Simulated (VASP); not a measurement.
Rh: single point with PBE

Crystal: Rh.

```
Rh
1.0
     0.00000   -1.90155   -1.90155
     0.00000    1.90155   -1.90155
     3.80310    0.00000    0.00000
Rh
2
Direct
  0.47634 0.52366 0.50000
  0.02366 0.97634 0.00000
```

This cell differs from its parent crystal: atoms displaced along a vibrational mode.

```yaml
Program: VASP 6.6.1
Task: single point
Functional: PBE
Potentials_or_basis: VASP PAW PBE potentials, release 64 (Rh_pv)
Cutoff: 520 eV
k_mesh: 18 × 18 × 12
Occupations: gaussian, width 0.15 eV
Spin: no spin polarisation
```

* Pressure: 8.1 GPa
* Largest force: 1.219 eV/Å
* Band gap on the k mesh: zero (bands 15 and 16 overlap by 2.31 eV)

Forces in eV/Å, atoms in the order of the input:
```
Rh   0.000 -1.219  0.000
Rh   0.000  1.219  0.000
```

Stress tensor (GPa, compression positive):
```
9.98 0.00 0.00
0.00 9.41 0.00
0.00 0.00 4.99
```

Levels at points of the mesh, in eV from the Fermi level:
```csv
k point,band 13,band 14,band 15,band 16,band 17,band 18
"(0.00, 0.00, 0.00)",-1.13,-0.92,0.46,0.78,0.99,3.25
"(0.50, 0.00, 0.00)",-1.88,-1.71,-1.51,-0.59,2.66,3.43
"(0.50, 0.50, 0.00)",0.83,0.92,0.96,1.01,3.25,3.61
"(0.00, 0.00, 0.50)",-1.35,-1.35,-1.34,-1.34,-0.17,-0.17
"(0.50, 0.00, 0.50)",0.33,0.33,0.44,0.44,0.98,0.98
"(0.50, 0.50, 0.50)",-1.12,-1.12,0.97,0.97,9.03,9.03
```

It took 2.8 min on 1 thread of Intel(R) Xeon(R) Platinum 8375C CPU @ 2.90GHz (Ice Lake), on a shared host, peak memory 0.38 GiB.

Caveat: the cell differs from its parent crystal (atoms displaced along a vibrational mode); the cell stands under pressure; forces of over 1 eV/Å act on the atoms, so gaps and moduli don't describe the material at rest.
